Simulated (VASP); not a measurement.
# Zr2Nb3Cu3 in VASP: notebook

Runs on Zr2Nb3Cu3. Level: PBE. Tasks: single point.

Program: VASP 6.6.1. These are calculated values, not measurements. Logs are shortened: lines on timing, memory, paths and dates and some standing lists are left out, and cuts for length are marked.

## Step 1: The cell of the first run

The cell holds a disordered packing, 16 atoms: a = 6.819 Å, b = 6.652 Å, c = 6.490 Å, α = 93.75°, β = 90.95°, γ = 89.10°.

## Step 2: Single point, PBE

Contents of INCAR:

```
SYSTEM = Zr2Nb3Cu3
PREC     = Accurate       ! precision mode
ENCUT    = 400            ! plane-wave cutoff, eV
EDIFF    = 1E-6           ! SCF threshold, eV
ISMEAR   = -1             ! smearing method
SIGMA    = 0.1034         ! smearing width, eV
LREAL    = Auto         
LASPH    = .TRUE.         ! aspherical terms in the spheres
NELM     = 120            ! most SCF steps
ALGO     = Normal         ! electronic algorithm
ISIF     = 2              ! what is computed and relaxed
LWAVE    = .FALSE.        ! write WAVECAR
LCHARG   = .TRUE.         ! write CHGCAR
GGA      = PE             ! functional
LELF     = .TRUE.         ! ELF
LVHAR    = .TRUE.       
ISYM     = -1           
NBANDS   = 110            ! bands
GGA_COMPAT= .FALSE.
```

Contents of KPOINTS:

```
explicit points
1
Reciprocal
  0.25000000   0.25000000   0.25000000 1
```

Contents of POSCAR:

```
Zr2Nb3Cu3
1.0
    6.8185840000      0.0521060000     -0.0543080000
    0.0521060000      6.6479630000     -0.2149050000
   -0.0543080000     -0.2149050000      6.4861440000
Nb Cu Zr
6 6 4
Direct
    0.8000269907      0.8483786619      0.2931954150
    0.0369318996      0.5654619303      0.4643370998
    0.8043407505      0.8343655680      0.6984500298
    0.0540208638      0.0285701821      0.0281814033
    0.2486419665      0.8230233293      0.7855488679
    0.7876520888      0.3331196928      0.1929819778
    0.2603298659      0.3619403067      0.8065169037
    0.0621020347      0.0626277679      0.4550567576
    0.6264567576      0.5835440377      0.9657724443
    0.3719107108      0.2325844040      0.1949153886
    0.9428636243      0.5822489056      0.9754637330
    0.5780979150      0.0245868445      0.9640994985
    0.4545946105      0.0545245024      0.4978012687
    0.8373124654      0.2813931755      0.7031312542
    0.2832603379      0.6706559561      0.1782906178
    0.5214221538      0.5712664683      0.5260397263
```

Potentials or basis: VASP PAW PBE potentials, release 64 (Nb_sv, Cu, Zr_sv).

Command:

```
$ cat potpaw_PBE.64/Nb_sv/POTCAR potpaw_PBE.64/Cu/POTCAR potpaw_PBE.64/Zr_sv/POTCAR > POTCAR
$ mpirun -np 1 vasp_std > vasp.out
```

OUTCAR:

```text
SYSTEM = Zr2Nb3Cu3
   PREC = Accurate
   ENCUT = 400
   EDIFF = 1E-6
   ISMEAR = -1
   LREAL = Auto
   LASPH = .TRUE.
   NELM = 120
   ISIF = 2
   GGA = PE
   ISYM = -1

 ion  position               nearest neighbor table
   1  0.800  0.848  0.293-   8 2.48   3 2.64   2 2.74   4 2.80  11 2.81  12 2.90   9 2.92  13 2.99
                            16 3.14
   2  0.037  0.565  0.464-  15 2.66   1 2.74   3 2.77   6 2.83  14 2.89   5 2.98  16 3.32
   3  0.804  0.834  0.698-  12 2.59   1 2.64  11 2.69   2 2.77   9 2.79  16 2.80   8 2.89   4 2.96
                            14 2.98  13 3.09
   4  0.054  0.029  0.028-   5 2.42  10 2.74   8 2.76   1 2.80   6 2.87   3 2.96  15 3.03  14 3.12

   5  0.249  0.823  0.786-   4 2.42  15 2.81  12 2.83  13 2.89  16 2.96   2 2.98
   6  0.788  0.333  0.193-  11 2.50   9 2.52   2 2.83  12 2.84   4 2.87  16 3.17  14 3.20  14 3.36

   7  0.260  0.362  0.807-  16 2.99  14 3.00  15 3.07  13 3.07
   8  0.062  0.063  0.455-   1 2.48  14 2.60  13 2.69   4 2.76   3 2.89
   9  0.626  0.584  0.966-  11 2.16   6 2.52  15 2.77   3 2.79   1 2.92  14 2.92  16 2.93
  10  0.372  0.233  0.195-  13 2.41  12 2.42   4 2.74  15 2.98  16 3.18
  11  0.943  0.582  0.975-   9 2.16   6 2.50  14 2.68   3 2.69  15 2.70   1 2.81
  12  0.578  0.025  0.964-  10 2.42   3 2.59   5 2.83   6 2.84   1 2.90  14 3.08  13 3.15
  13  0.455  0.055  0.498-  10 2.41   8 2.69   5 2.89   1 2.99   7 3.07   3 3.09  12 3.15  16 3.26
                            14 3.26  15 3.39  16 3.47
  14  0.837  0.281  0.703-   8 2.60  11 2.68   2 2.89   9 2.92   3 2.98   7 3.00  12 3.08   4 3.12
                            16 3.12   6 3.20  13 3.26   6 3.36
  15  0.283  0.671  0.178-   2 2.66  11 2.70   9 2.77   5 2.81  16 2.86  10 2.98   4 3.03   7 3.07
                            13 3.39
  16  0.521  0.571  0.526-   3 2.80  15 2.86   9 2.93   5 2.96   7 2.99  14 3.12   1 3.14   6 3.17
                            10 3.18  13 3.26   2 3.32  13 3.47

IMPORTANT INFORMATION: All symmetrisations will be switched off!
NOSYMM: (Re-)initialisation of all symmetry stuff for point group C_1.

----------------------------------------------------------------------------------------

                                     Primitive cell

  volume of cell :     293.6640

  direct lattice vectors                    reciprocal lattice vectors
     6.818584000  0.052106000 -0.054308000     0.146675995 -0.001111120  0.001191292
     0.052106000  6.647963000 -0.214905000    -0.001111120  0.150591719  0.004980243
    -0.054308000 -0.214905000  6.486144000     0.001191292  0.004980243  0.154349792

  length of vectors
     6.818999352  6.651639741  6.489930470     0.146685041  0.150678144  0.154434712

  position of ions in fractional coordinates (direct lattice)
     0.800026991  0.848378662  0.293195415
     0.036931900  0.565461930  0.464337100
     0.804340751  0.834365568  0.698450030
     0.054020864  0.028570182  0.028181403
     0.248641967  0.823023329  0.785548868
     0.787652089  0.333119693  0.192981978
[... 8 lines left out ...]
     0.283260338  0.670655956  0.178290618
     0.521422154  0.571266468  0.526039726

  ion indices of the primitive-cell ions
   primitive index   ion index
                 1           1
                 2           2
                 3           3
                 4           4
                 5           5
                 6           6
[... 8 lines left out ...]
                15          15
                16          16

----------------------------------------------------------------------------------------

 KPOINTS: explicit points

Read explicit list of k-points.

 Found      1 k-points:

 Following reciprocal coordinates:
            Coordinates               Weight
  0.250000  0.250000  0.250000      1.000000
   k-points           NKPTS =      1   k-points in BZ     NKDIM =      1   number of bands    NBANDS=    110
   number of dos      NEDOS =    301   number of ions     NIONS =     16
   total plane-waves  NPLWV =  96768
   dimension x,y,z NGX =    48 NGY =   48 NGZ =   42
   dimension x,y,z NGXF=    96 NGYF=   96 NGZF=   84
   ions per type =               6   6   4
   NGX,Y,Z   is equivalent  to a cutoff of  11.70, 12.00, 10.76 a.u.
   NGXF,Y,Z  is equivalent  to a cutoff of  23.40, 23.99, 21.52 a.u.
 SYSTEM =  Zr2Nb3Cu3
   PREC   = accura    normal or accurate (medium, high low for compatibility)
   ISTART =      0    job   : 0-new  1-cont  2-samecut
   ICHARG =      2    charge: 1-file 2-atom 10-const
   ISPIN  =      1    spin polarized calculation?
   LNONCOLLINEAR =      F non collinear calculations
   LSORBIT =      F    spin-orbit coupling
   LASPH  =      T    aspherical Exc in radial PAW
   ENCUT  =  400.0 eV  29.40 Ry    5.42 a.u.  11.12 10.85 10.58*2*pi/ulx,y,z
   NELM   =    120;   NELMIN=  2; NELMDL= -5     # of ELM steps
   EDIFF  = 0.1E-05   stopping-criterion for ELM
   LREAL  =      T    real-space projection
   EDIFFG = 0.1E-04   stopping-criterion for IOM
   NSW    =      0    number of steps for IOM
   IBRION =     -1    ionic relax: 0-MD 1-quasi-New 2-CG
   NFREE  =      0    steps in history (QN), initial steepest desc. (CG)
   ISIF   =      2    stress and relaxation
   ISYM   =     -1    0-nonsym 1-usesym 2-fastsym
   POTIM  = 0.5000    time-step for ionic-motion
   TEBEG  =    0.0;   TEEND  =   0.0 temperature during run
   PSTRESS=    0.0 pullay stress
   NELECT =     192.0000    total number of electrons
   NUPDOWN=      -1.0000    fix difference up-down
   EMIN   =  10.00;   EMAX   =-10.00  energy-range for DOS
   EFERMI =   0.00;   METHOD = LEGACY
   ISMEAR =    -1;   SIGMA  =   0.10  broadening in eV -4-tet -1-fermi 0-gaus
   EFERMI_NEDOS =   21; number of points for ismear=-14 and -15
   IALGO  =     38    algorithm
   IMIX   =      4    mixing-type and parameters
     AMIX     =   0.40;   BMIX     =  1.00
     AMIX_MAG =   1.60;   BMIX_MAG =  1.00
  volume/ion in A,a.u.               =      18.35       123.86
  Fermi-wavevector in a.u.,A,eV,Ry     =   1.420883  2.685080 27.468919  2.018909
  Thomas-Fermi vector in A             =   2.541751
   LORBIT       =      0    0 simple, 1 ext, 2 COOP (PROOUT), +10 PAW based schemes
   GGA     = PE    functional components
   LHFCALC =     F    Hartree Fock is set to
   AEXX    =    0.0000 exact exchange contribution
   IVDW    =     0    specifies the selected vdW correction
   LEPSILON=     F    determine dielectric tensor
   LRPA    =     F    only Hartree local field effects (RPA)
 non-spin polarized calculation
  energy-cutoff  :      400.00
  volume of cell :      293.66
 maximum number of plane-waves:      5343
 NGX is ok and might be reduce to    48

 number of electron     192.0000024 magnetization

 Free energy of the ion-electron system (eV)
  ---------------------------------------------------
  ext. energy  EPLUGINS =         0.00000000
  ---------------------------------------------------
  free energy    TOTEN  =      -112.69290571 eV

  energy without entropy =     -112.11999147  energy(sigma->0) =     -112.40644859

 E-fermi :   8.6277     XC(G=0): -11.6283

 val. band max:        8.5965045285   @ k =   0.2500   0.2500   0.2500
 cond. band min:       8.6623810245   @ k =   0.2500   0.2500   0.2500
 fundamental gap:      0.0658764960
 Fermi energy:         8.6277335295

 k-point     1 :       0.2500    0.2500    0.2500
  band No.  band energies     occupation
      1     -46.3153      2.00000
      2     -46.0419      2.00000
      3     -45.9969      2.00000
      4     -45.8652      2.00000
      5     -45.7722      2.00000
      6     -45.7094      2.00000
[... 100 lines left out ...]
    107      10.3132      0.00000
    108      10.3896      0.00000
 [bands above 108 left out]

------------------------ aborting loop because EDIFF is reached ----------------------------------------

  FORCE on cell =-STRESS in cart. coord.  units (eV):
  Direction    XX          YY          ZZ          XY          YZ          ZX
  --------------------------------------------------------------------------------------
  -------------------------------------------------------------------------------------
  Total        0.6763352    -10.9407234      1.3089063     -0.0109924     -3.7729933     -0.9158671
  in kB        3.6899619    -59.6905932      7.1411540     -0.0599725    -20.5847641     -4.9968042
  external PRESSURE =     -16.2864925 kB  Pullay stress =       0.0000000 kB

 VOLUME and BASIS-vectors are now :
 -----------------------------------------------------------------------------
  energy-cutoff  :      400.00
  volume of cell :      293.66
      direct lattice vectors                 reciprocal lattice vectors
     6.818584000  0.052106000 -0.054308000     0.146675995 -0.001111120  0.001191292
     0.052106000  6.647963000 -0.214905000    -0.001111120  0.150591719  0.004980243
    -0.054308000 -0.214905000  6.486144000     0.001191292  0.004980243  0.154349792

 POSITION                                       TOTAL-FORCE (eV/Angst)
 -----------------------------------------------------------------------------------
      5.48333      5.61867      1.67594        -0.756348     -0.529464     -1.154486
      0.25607      3.66131      2.88823         0.082958     -0.987655      1.054923
      5.49001      5.43864      4.30726        -0.135015      0.330136      1.058814
      0.36830      0.18669      0.17371        -1.320598      0.399569      0.170816
      1.69561      5.31557      4.90481         0.917650     -0.220072     -1.200175
      5.37755      2.21414      1.13734         0.131046     -0.977677      1.623893
[... 8 lines left out ...]
      1.95670      4.43494      0.99691         0.475275      0.474765     -0.406244
      3.55656      3.71188      3.26088         0.295523     -1.288094     -0.750886
 -----------------------------------------------------------------------------------
    total drift:                               -0.001045      0.003281     -0.002656

  FREE ENERGIE OF THE ION-ELECTRON SYSTEM (eV)
  ---------------------------------------------------
  free  energy   TOTEN  =      -112.6929057071 eV

  energy  without entropy=     -112.1199914684  energy(sigma->0) =     -112.40644859
```

It used 96 s of CPU time on 1 thread of Intel Xeon 8259CL, on a shared host.

What came out:

| Quantity | Value |
| --- | --- |
| Free energy | -112.6929 eV |
| Pressure | -1.6 GPa |
| Largest force | 3.374 eV/Å |

Forces on the atoms (eV/Å):
```
Nb  -0.756 -0.529 -1.154
Nb   0.083 -0.988  1.055
Nb  -0.135  0.330  1.059
Nb  -1.321  0.400  0.171
Nb   0.918 -0.220 -1.200
Nb   0.131 -0.978  1.624
Cu  -0.259 -0.100 -0.220
Cu   0.882  0.226  0.293
Cu  -3.269  0.555 -0.623
Cu  -0.314  1.349 -0.949
Cu   3.171  0.630 -0.147
Cu  -0.194 -0.129  0.258
Zr   0.611  0.301  0.754
Zr  -0.318 -0.034  0.237
Zr   0.475  0.475 -0.406
Zr   0.296 -1.288 -0.751
```

Caveat: the atoms stand as in a frame of molecular dynamics.

(Part 1 of 2 ends here.)
